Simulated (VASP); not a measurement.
Here is a VASP 6.6.1 calculation.

File INCAR:

```
SYSTEM = BC4
  PREC = Accurate
  ENCUT = 1000
  EDIFF = 1E-6
  ISMEAR = 0
  SIGMA = 0.1
  LREAL = .False.
  LASPH = .True.
  NELM = 200
  ALGO = Normal
  ISIF = 2
  LWAVE = .False.
  LCHARG = .False.
  ISPIN = 2
  MAGMOM = 0 1 1 1 1
  LORBIT = 11
  LDIPOL = .True.
  IDIPOL = 3
  DIPOL = 0.5 0.5 0.304
  GGA = PE
  NBANDS = 22
  GGA_COMPAT = .False.
  NELMDL = -8
```

File KPOINTS:

```
regular mesh
0
Gamma
  6 4 1
  0 0 0
```

File POSCAR:

```
BC4
1.0
    2.8975320543      0.0000000000      0.0000000000
    0.0000000000      4.3407005323      0.0000000000
    0.0000000000      0.0000000000     26.2844102400
B C
1 4
Direct
    0.0000000000      0.5000000000      0.3043629257
    0.7518030940      0.0000000000      0.3331168992
    0.2481969060      0.0000000000      0.3331168992
    0.2481969060      0.0000000000      0.2756089521
    0.7518030940      0.0000000000      0.2756089521
```

Potentials or basis: VASP PAW PBE potentials, release 64 (B_h, C_h).

Launch:

```bash
$ cat potpaw_PBE.64/B_h/POTCAR potpaw_PBE.64/C_h/POTCAR > POTCAR
$ mpirun -np 1 vasp_std > vasp.out
```

**Question.** Predict the net moment.

**Answer.** 0.04 μB per cell.

**Question.** Predict the largest force.

**Answer.** 0.018 eV/Å.

Forces on the atoms (eV/Å):
```
B    0.000  0.000  0.000
C   -0.001  0.000  0.017
C    0.001  0.000  0.017
C    0.001  0.000 -0.017
C   -0.001  0.000 -0.017
```

Caveat: the k points lie up to 0.36 Å⁻¹ apart.

The PBE single point behind this (5 atoms in its input) took 25 min of wall time on one MPI rank of Intel Xeon Platinum 8488C (Sapphire Rapids). The host was shared with other jobs.
